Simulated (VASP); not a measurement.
# CsH (P4/mmm) in VASP: further runs

CsH is run at these levels: r2SCAN; tasks: single point.

Everything below comes from runs of VASP 6.6.1. Logs are shortened: lines on timing, memory, paths and dates and some standing lists are left out, and cuts for length are marked.

### Step 1. The cell of the first run

The structure is tetragonal, space group P4/mmm (No. 123). Conventional cell: a = 3.838 Å, b = 3.838 Å, c = 3.812 Å, α = 90.00°, β = 90.00°, γ = 90.00°. Within 4.4 Å of Cs (site symmetry 4/mmm) lie 8 H at 3.32 Å and 6 Cs at 3.81 to 3.84 Å. Within 4.4 Å of H (site symmetry 4/mmm) lie 8 Cs at 3.32 Å and 6 H at 3.81 to 3.84 Å.

### Step 2. Single point, r2SCAN (in-plane strain +0.005, then relaxed in part)

Input file POSCAR:

```
CsH
1.0
    3.8375005827      0.0000000000      0.0000000000
    0.0000000000      3.8375005827      0.0000000000
    0.0000000000      0.0000000000      3.8121183417
Cs H
1 1
Direct
    0.0000000000      0.0000000000      0.0000000000
    0.5000000000      0.5000000000      0.5000000000
```

Input file INCAR.step1:

```
SYSTEM = CsH
PREC = Accurate
ENCUT = 550
ISMEAR = 0
SIGMA = 0.01
LREAL = .FALSE.
LASPH = .TRUE.
NELM = 120
NBANDS = 12
GGA = PE
ALGO = Normal
EDIFF = 1E-5
LWAVE = .TRUE.
LCHARG = .FALSE.
GGA_COMPAT = .FALSE.
```

Input file INCAR.step2:

```
SYSTEM = CsH
PREC = Accurate
ENCUT = 550
EDIFF = 1E-6
ISMEAR = 0
SIGMA = 0.01
LREAL = .FALSE.
LASPH = .TRUE.
NELM = 120
ALGO = Normal
ISIF = 2
LWAVE = .FALSE.
LCHARG = .FALSE.
METAGGA = R2SCAN
LMIXTAU = .TRUE.
NBANDS = 12
ISTART = 1
GGA_COMPAT = .FALSE.
```

Input file KPOINTS:

```
regular mesh
0
G
  6 6 6
  0 0 0
```

Potentials or basis: VASP PAW PBE potentials, release 64 (Cs_sv, H).

Started as:

```bash
cat potpaw_PBE.64/Cs_sv/POTCAR potpaw_PBE.64/H/POTCAR > POTCAR
cp INCAR.step1 INCAR
mpirun -np 1 vasp_std > vasp.out
cp INCAR.step2 INCAR
mpirun -np 1 vasp_std > vasp.out
```

OUTCAR:

```text
SYSTEM = CsH
   PREC = Accurate
   ENCUT = 550
   EDIFF = 1E-6
   ISMEAR = 0
   LREAL = .FALSE.
   LASPH = .TRUE.
   NELM = 120
   ISIF = 2
   METAGGA = R2SCAN
   ISTART = 1

 ion  position               nearest neighbor table
   1  0.000  0.000  0.000-
   2  0.500  0.500  0.500-

  LATTYP: Found a simple tetragonal cell.
 ALAT       =     3.8375005827
 C/A-ratio  =     0.9933857362

  Lattice vectors:

 A1 = (   3.8375005827,   0.0000000000,   0.0000000000)
 A2 = (   0.0000000000,   3.8375005827,   0.0000000000)
 A3 = (   0.0000000000,   0.0000000000,   3.8121183417)

Analysis of symmetry for initial positions (statically):
=====================================================================
 Subroutine PRICEL returns:
 Original cell was already a primitive cell.

 Routine SETGRP: Setting up the symmetry group for a
 simple tetragonal supercell.

 Subroutine GETGRP returns: Found 16 space group operations
 (whereof 16 operations were pure point group operations)
 out of a pool of 16 trial point group operations.

The static configuration has the point symmetry D_4h.

Analysis of symmetry for dynamics (positions and initial velocities):
=====================================================================
 Subroutine PRICEL returns:
 Original cell was already a primitive cell.

 Routine SETGRP: Setting up the symmetry group for a
 simple tetragonal supercell.

 Subroutine GETGRP returns: Found 16 space group operations
 (whereof 16 operations were pure point group operations)
 out of a pool of 16 trial point group operations.

The dynamic configuration has the point symmetry D_4h.

 Subroutine INISYM returns: Found 16 space group operations
 (whereof 16 operations are pure point group operations),
 and found     1 'primitive' translations

----------------------------------------------------------------------------------------

                                     Primitive cell

  volume of cell :      56.1388

  direct lattice vectors                    reciprocal lattice vectors
     3.837500583  0.000000000  0.000000000     0.260586280  0.000000000  0.000000000
     0.000000000  3.837500583  0.000000000     0.000000000  0.260586280  0.000000000
     0.000000000  0.000000000  3.812118342     0.000000000  0.000000000  0.262321342

  length of vectors
     3.837500583  3.837500583  3.812118342     0.260586280  0.260586280  0.262321342

  position of ions in fractional coordinates (direct lattice)
     0.000000000  0.000000000  0.000000000
     0.500000000  0.500000000  0.500000000

  ion indices of the primitive-cell ions
   primitive index   ion index
                 1           1
                 2           2

----------------------------------------------------------------------------------------

 KPOINTS: regular mesh

Automatic generation of k-mesh.
 Grid dimensions read from file:
 generate k-points for:    6    6    6

 Generating k-lattice:

  Cartesian coordinates                     Fractional coordinates (reciprocal lattice)
     0.043431047  0.000000000  0.000000000     0.166666667  0.000000000  0.000000000
     0.000000000  0.043431047  0.000000000     0.000000000  0.166666667  0.000000000
     0.000000000  0.000000000  0.043720224     0.000000000  0.000000000  0.166666667

  Length of vectors
     0.043431047  0.043431047  0.043720224

  Shift w.r.t. Gamma in fractional coordinates (k-lattice)
     0.000000000  0.000000000  0.000000000

 Subroutine IBZKPT returns following result:
 ===========================================

 Found     40 irreducible k-points:

 Following reciprocal coordinates:
            Coordinates               Weight
  0.000000  0.000000  0.000000      1.000000
  0.166667  0.000000  0.000000      4.000000
  0.333333  0.000000  0.000000      4.000000
  0.500000  0.000000  0.000000      2.000000
  0.166667  0.166667  0.000000      4.000000
  0.333333  0.166667  0.000000      8.000000
[... 16 lines left out ...]
  0.333333  0.000000  0.333333      8.000000
  0.500000  0.000000  0.333333      4.000000
 [... further k-points ...]
   k-points           NKPTS =     40   k-points in BZ     NKDIM =     40   number of bands    NBANDS=     12
   number of dos      NEDOS =    301   number of ions     NIONS =      2
   total plane-waves  NPLWV =  27000
   dimension x,y,z NGX =    30 NGY =   30 NGZ =   30
   dimension x,y,z NGXF=    60 NGYF=   60 NGZF=   60
   ions per type =               1   1
   NGX,Y,Z   is equivalent  to a cutoff of  13.00, 13.00, 13.08 a.u.
   NGXF,Y,Z  is equivalent  to a cutoff of  25.99, 25.99, 26.17 a.u.
 SYSTEM =  CsH
   PREC   = accura    normal or accurate (medium, high low for compatibility)
   ISTART =      1    job   : 0-new  1-cont  2-samecut
   ICHARG =      0    charge: 1-file 2-atom 10-const
   ISPIN  =      1    spin polarized calculation?
   LNONCOLLINEAR =      F non collinear calculations
   LSORBIT =      F    spin-orbit coupling
   LASPH  =      T    aspherical Exc in radial PAW
   ENCUT  =  550.0 eV  40.42 Ry    6.36 a.u.   7.34  7.34  7.29*2*pi/ulx,y,z
   NELM   =    120;   NELMIN=  2; NELMDL=  0     # of ELM steps
   EDIFF  = 0.1E-05   stopping-criterion for ELM
   LREAL  =      F    real-space projection
   EDIFFG = 0.1E-04   stopping-criterion for IOM
   NSW    =      0    number of steps for IOM
   IBRION =     -1    ionic relax: 0-MD 1-quasi-New 2-CG
   NFREE  =      0    steps in history (QN), initial steepest desc. (CG)
   ISIF   =      2    stress and relaxation
   ISYM   =      2    0-nonsym 1-usesym 2-fastsym
   POTIM  = 0.5000    time-step for ionic-motion
   TEBEG  =    0.0;   TEEND  =   0.0 temperature during run
   PSTRESS=    0.0 pullay stress
   NELECT =      10.0000    total number of electrons
   NUPDOWN=      -1.0000    fix difference up-down
   EMIN   =  10.00;   EMAX   =-10.00  energy-range for DOS
   EFERMI =   0.00;   METHOD = LEGACY
   ISMEAR =     0;   SIGMA  =   0.01  broadening in eV -4-tet -1-fermi 0-gaus
   EFERMI_NEDOS =   21; number of points for ismear=-14 and -15
   IALGO  =     38    algorithm
   IMIX   =      4    mixing-type and parameters
     AMIX     =   0.40;   BMIX     =  1.00
     AMIX_MAG =   1.60;   BMIX_MAG =  1.00
  volume/ion in A,a.u.               =      28.07       189.42
  Fermi-wavevector in a.u.,A,eV,Ry     =   0.921129  1.740681 11.544250  0.848478
  Thomas-Fermi vector in A             =   2.046511
   LORBIT       =      0    0 simple, 1 ext, 2 COOP (PROOUT), +10 PAW based schemes
   METAGGA = R2SCAN    functional components
   LHFCALC =     F    Hartree Fock is set to
   AEXX    =    0.0000 exact exchange contribution
   IVDW    =     0    specifies the selected vdW correction
   LEPSILON=     F    determine dielectric tensor
   LRPA    =     F    only Hartree local field effects (RPA)
 non-spin polarized calculation
 Gauss-broadening in eV      SIGMA  =   0.01
  energy-cutoff  :      550.00
  volume of cell :       56.14
 maximum number of plane-waves:      1667
 NGX is ok and might be reduce to    30

 number of electron      10.0000003 magnetization

 Free energy of the ion-electron system (eV)
  ---------------------------------------------------
  ext. energy  EPLUGINS =         0.00000000
  ---------------------------------------------------
  free energy    TOTEN  =       -28.95643157 eV

  energy without entropy =      -28.95643157  energy(sigma->0) =      -28.95643157

 E-fermi :   0.4967     XC(G=0):  -8.2380

 val. band max:        0.4463861345   @ k =   0.5000   0.5000   0.5000
 cond. band min:       3.5847603020   @ k =   0.5000   0.5000   0.5000
 fundamental gap:      3.1383741675
 Fermi energy:         0.4967479668

 k-point     1 :       0.0000    0.0000    0.0000
  band No.  band energies     occupation
      1     -22.0458      2.00000
      2      -7.7606      2.00000
      3      -7.7606      2.00000
      4      -7.7312      2.00000
      5      -1.4477      2.00000
      6       4.2472      0.00000
      7       4.2548      0.00000
      8       8.3506      0.00000
      9      10.3312      0.00000
     10      10.3876      0.00000
     11      10.3876      0.00000
     12      11.4679      0.00000

 k-point     2 :       0.1667    0.0000    0.0000
  band No.  band energies     occupation
      1     -22.0080      2.00000
      2      -8.1876      2.00000
      3      -7.7243      2.00000
      4      -7.6951      2.00000
      5      -1.0648      2.00000
      6       4.4147      0.00000
      7       4.7000      0.00000
      8       7.7737      0.00000
      9       8.8504      0.00000
     10       8.9297      0.00000
     11      10.4824      0.00000
     12      12.1446      0.00000

 k-point     3 :       0.3333    0.0000    0.0000
  band No.  band energies     occupation
      1     -21.9304      2.00000
      2      -8.9137      2.00000
      3      -7.6499      2.00000
      4      -7.6214      2.00000
      5      -0.2897      2.00000
      6       4.2757      0.00000
      7       4.7946      0.00000
      8       7.4918      0.00000
      9       7.5772      0.00000
     10       9.1306      0.00000
     11      10.6877      0.00000
     12      11.6102      0.00000
[... 286 lines left out ...]
 k-point    23 :       0.3333    0.0000    0.3333
  band No.  band energies     occupation
      1     -21.8114      2.00000
      2      -8.7528      2.00000
      3      -8.6754      2.00000
      4      -7.5405      2.00000
      5      -0.3985      2.00000
      6       4.6876      0.00000
      7       6.8537      0.00000
      8       7.1946      0.00000
      9       7.9270      0.00000
     10       8.3963      0.00000
     11       8.7673      0.00000
     12      10.8505      0.00000

 k-point    24 :       0.5000    0.0000    0.3333
  band No.  band energies     occupation
      1     -21.7732      2.00000
      2      -9.0008      2.00000
      3      -8.6558      2.00000
      4      -7.5053      2.00000
      5      -0.5108      2.00000
      6       4.9760      0.00000
      7       6.6148      0.00000
      8       7.3901      0.00000
      9       7.6745      0.00000
     10       8.4248      0.00000
     11       9.0891      0.00000
     12      11.4578      0.00000

 [... further k-points ...]

------------------------ aborting loop because EDIFF is reached ----------------------------------------

  FORCE on cell =-STRESS in cart. coord.  units (eV):
  Direction    XX          YY          ZZ          XY          YZ          ZX
  --------------------------------------------------------------------------------------
  -------------------------------------------------------------------------------------
  Total       -0.0655236     -0.0655236      0.0370016      0.0000000      0.0000000     -0.0000000
  in kB       -1.8700141     -1.8700141      1.0560096      0.0000000      0.0000000     -0.0000000
  external PRESSURE =      -0.8946729 kB  Pullay stress =       0.0000000 kB

 VOLUME and BASIS-vectors are now :
 -----------------------------------------------------------------------------
  energy-cutoff  :      550.00
  volume of cell :       56.14
      direct lattice vectors                 reciprocal lattice vectors
     3.837500583  0.000000000  0.000000000     0.260586280  0.000000000  0.000000000
     0.000000000  3.837500583  0.000000000     0.000000000  0.260586280  0.000000000
     0.000000000  0.000000000  3.812118342     0.000000000  0.000000000  0.262321342

 POSITION                                       TOTAL-FORCE (eV/Angst)
 -----------------------------------------------------------------------------------
      0.00000      0.00000      0.00000         0.000000      0.000000      0.000000
      1.91875      1.91875      1.90606         0.000000      0.000000      0.000000
 -----------------------------------------------------------------------------------
    total drift:                               -0.000000      0.000000     -0.000000

  FREE ENERGIE OF THE ION-ELECTRON SYSTEM (eV)
  ---------------------------------------------------
  free  energy   TOTEN  =       -28.9564315698 eV

  energy  without entropy=      -28.9564315698  energy(sigma->0) =      -28.95643157
```

It took 87 s on 1 thread of Intel Xeon 8481C, shared host; peak memory 0.18 GiB.

Results:

* Free energy: -28.9564 eV
* Pressure: -0.1 GPa
* Band gap on the k mesh: 3.14 eV

Stress tensor (GPa, compression positive):
```
-0.19  0.00  0.00
 0.00 -0.19  0.00
 0.00  0.00  0.11
```

Caveat: the cell differs from its parent crystal (in-plane strain +0.005, then relaxed in part); the PAW data sets were made with another functional, which shifts forces and pressure a little; spin-orbit coupling is left out, which moves the levels of the heavy elements. A k mesh can miss the band edges.

### Step 3. Single point, r2SCAN (in-plane strain -0.01)

Input file POSCAR:

```
CsH
1.0
    3.7802244546      0.0000000000      0.0000000000
    0.0000000000      3.7802244546      0.0000000000
    0.0000000000      0.0000000000      3.8413189912
Cs H
1 1
Direct
    0.0000000000      0.0000000000      0.0000000000
    0.5000000000      0.5000000000      0.5000000000
```

Input file INCAR.step1:

```
SYSTEM = CsH
  ALGO = Normal
  EDIFF = 1E-5
  ENCUT = 550
  GGA = PE
  GGA_COMPAT = .FALSE.
  ISMEAR = 0
  LASPH = .TRUE.
  LCHARG = .FALSE.
  LREAL = .FALSE.
  LWAVE = .TRUE.
  NBANDS = 12
  NELM = 120
  PREC = Accurate
  SIGMA = 0.01
```

Input file INCAR.step2:

```
SYSTEM = CsH
  ALGO = Normal
  EDIFF = 1E-6
  ENCUT = 550
  GGA_COMPAT = .FALSE.
  ISIF = 2
  ISMEAR = 0
  ISTART = 1
  LASPH = .TRUE.
  LCHARG = .TRUE.
  LELF = .TRUE.
  LMIXTAU = .TRUE.
  LREAL = .FALSE.
  LVHAR = .TRUE.
  LWAVE = .FALSE.
  METAGGA = R2SCAN
  NBANDS = 12
  NELM = 120
  PREC = Accurate
  SIGMA = 0.01
```

Input file KPOINTS:

```
k-points
0
G
  6 6 6
  0 0 0
```

Potentials or basis: VASP PAW PBE potentials, release 64 (Cs_sv, H).

Started as:

```bash
cat potpaw_PBE.64/Cs_sv/POTCAR potpaw_PBE.64/H/POTCAR > POTCAR
cp INCAR.step1 INCAR
mpirun -np 1 vasp_std > vasp.out
cp INCAR.step2 INCAR
mpirun -np 1 vasp_std > vasp.out
```

OUTCAR:

```text
SYSTEM = CsH
   EDIFF = 1E-6
   ENCUT = 550
   ISIF = 2
   ISMEAR = 0
   ISTART = 1
   LASPH = .TRUE.
   LREAL = .FALSE.
   METAGGA = R2SCAN
   NELM = 120
   PREC = Accurate

 ion  position               nearest neighbor table
   1  0.000  0.000  0.000-
   2  0.500  0.500  0.500-

  LATTYP: Found a simple tetragonal cell.
 ALAT       =     3.7802244546
 C/A-ratio  =     1.0161616162

  Lattice vectors:

 A1 = (   3.7802244546,   0.0000000000,   0.0000000000)
 A2 = (   0.0000000000,   3.7802244546,   0.0000000000)
 A3 = (   0.0000000000,   0.0000000000,   3.8413189912)

Analysis of symmetry for initial positions (statically):
=====================================================================
 Subroutine PRICEL returns:
 Original cell was already a primitive cell.

 Routine SETGRP: Setting up the symmetry group for a
 simple tetragonal supercell.

 Subroutine GETGRP returns: Found 16 space group operations
 (whereof 16 operations were pure point group operations)
 out of a pool of 16 trial point group operations.

[... 173 lines left out ...]
      2      -7.6585      2.00000
      3      -7.5853      2.00000
      4      -7.5853      2.00000
      5      -1.3802      2.00000
      6       4.3263      0.00000
      7       4.3443      0.00000
      8       8.6233      0.00000
      9      10.5463      0.00000
     10      10.5463      0.00000
     11      10.6830      0.00000
     12      11.5702      0.00000
[... 331 lines left out ...]
 k-point    24 :       0.5000    0.0000    0.3333
  band No.  band energies     occupation
      1     -21.6603      2.00000
      2      -8.9878      2.00000
      3      -8.5020      2.00000
      4      -7.3208      2.00000
      5      -0.4702      2.00000
      6       5.1213      0.00000
      7       6.8035      0.00000
      8       7.4564      0.00000
      9       7.8484      0.00000
     10       8.7518      0.00000
     11       9.3456      0.00000
     12      11.6946      0.00000

 [... further k-points ...]

------------------------ aborting loop because EDIFF is reached ----------------------------------------

  FORCE on cell =-STRESS in cart. coord.  units (eV):
  Direction    XX          YY          ZZ          XY          YZ          ZX
  --------------------------------------------------------------------------------------
  -------------------------------------------------------------------------------------
  Total        0.1641737      0.1641737     -0.0855661      0.0000000      0.0000000      0.0000000
  in kB        4.7918005      4.7918005     -2.4974503      0.0000000      0.0000000      0.0000000
  external PRESSURE =       2.3620502 kB  Pullay stress =       0.0000000 kB

 VOLUME and BASIS-vectors are now :
 -----------------------------------------------------------------------------
  energy-cutoff  :      550.00
  volume of cell :       54.89
      direct lattice vectors                 reciprocal lattice vectors
     3.780224455  0.000000000  0.000000000     0.264534557  0.000000000  0.000000000
     0.000000000  3.780224455  0.000000000     0.000000000  0.264534557  0.000000000
     0.000000000  0.000000000  3.841318991     0.000000000  0.000000000  0.260327248

 POSITION                                       TOTAL-FORCE (eV/Angst)
 -----------------------------------------------------------------------------------
      0.00000      0.00000      0.00000         0.000000      0.000000      0.000000
      1.89011      1.89011      1.92066         0.000000      0.000000      0.000000
 -----------------------------------------------------------------------------------
    total drift:                                0.000000     -0.000000     -0.000000

  FREE ENERGIE OF THE ION-ELECTRON SYSTEM (eV)
  ---------------------------------------------------
  free  energy   TOTEN  =       -28.9546017867 eV

  energy  without entropy=      -28.9546017867  energy(sigma->0) =      -28.95460179
```

OUTCAR.step1:

```text
SYSTEM = CsH
   EDIFF = 1E-5
   ENCUT = 550
   GGA = PE
   ISMEAR = 0
   LASPH = .TRUE.
   LREAL = .FALSE.
[... 582 lines left out ...]
      0.00000      0.00000      0.00000         0.000000      0.000000      0.000000
      1.89011      1.89011      1.92066         0.000000      0.000000      0.000000
 -----------------------------------------------------------------------------------
    total drift:                                0.000000     -0.000000      0.000000

  FREE ENERGIE OF THE ION-ELECTRON SYSTEM (eV)
  ---------------------------------------------------
  free  energy   TOTEN  =        -4.4411602624 eV

  energy  without entropy=       -4.4411602624  energy(sigma->0) =       -4.44116026
```

OSZICAR.step1:

```text
N       E                     dE             d eps       ncg     rms          rms(c)
DAV:   1     0.462326311367E+02    0.46233E+02   -0.45574E+03   960   0.742E+02
DAV:   2    -0.167170488616E+01   -0.47904E+02   -0.45481E+02  1208   0.118E+02
DAV:   3    -0.517856903209E+01   -0.35069E+01   -0.35013E+01  1204   0.341E+01
DAV:   4    -0.520271263836E+01   -0.24144E-01   -0.24142E-01  1112   0.330E+00
DAV:   5    -0.520278923287E+01   -0.76595E-04   -0.76594E-04  1212   0.199E-01    0.352E+00
DAV:   6    -0.456668861704E+01    0.63610E+00   -0.63264E-01  1072   0.286E+00    0.144E+00
DAV:   7    -0.443031594885E+01    0.13637E+00   -0.58072E-01  1084   0.271E+00    0.588E-01
DAV:   8    -0.444843637917E+01   -0.18120E-01   -0.65469E-02  1024   0.989E-01    0.372E-01
DAV:   9    -0.444109661298E+01    0.73398E-02   -0.12749E-02  1088   0.422E-01    0.609E-02
DAV:  10    -0.444115155109E+01   -0.54938E-04   -0.13860E-03  1088   0.146E-01    0.216E-02
DAV:  11    -0.444116026236E+01   -0.87113E-05   -0.21603E-05  1140   0.252E-02
   1 F= -.44411603E+01 E0= -.44411603E+01  d E =-.223703E-44
```

Wall time 55 s (1 thread of Intel Xeon 8481C, shared host); peak memory 0.18 GiB.

Results:

- Free energy: -28.9546 eV
- Pressure: 0.2 GPa
- Band gap on the k mesh: 3.07 eV

Caveat: the cell differs from its parent crystal (in-plane strain -0.01); the PAW data sets were made with another functional, which shifts forces and pressure a little; spin-orbit coupling is left out, which moves the levels of the heavy elements. A k mesh can miss the band edges.
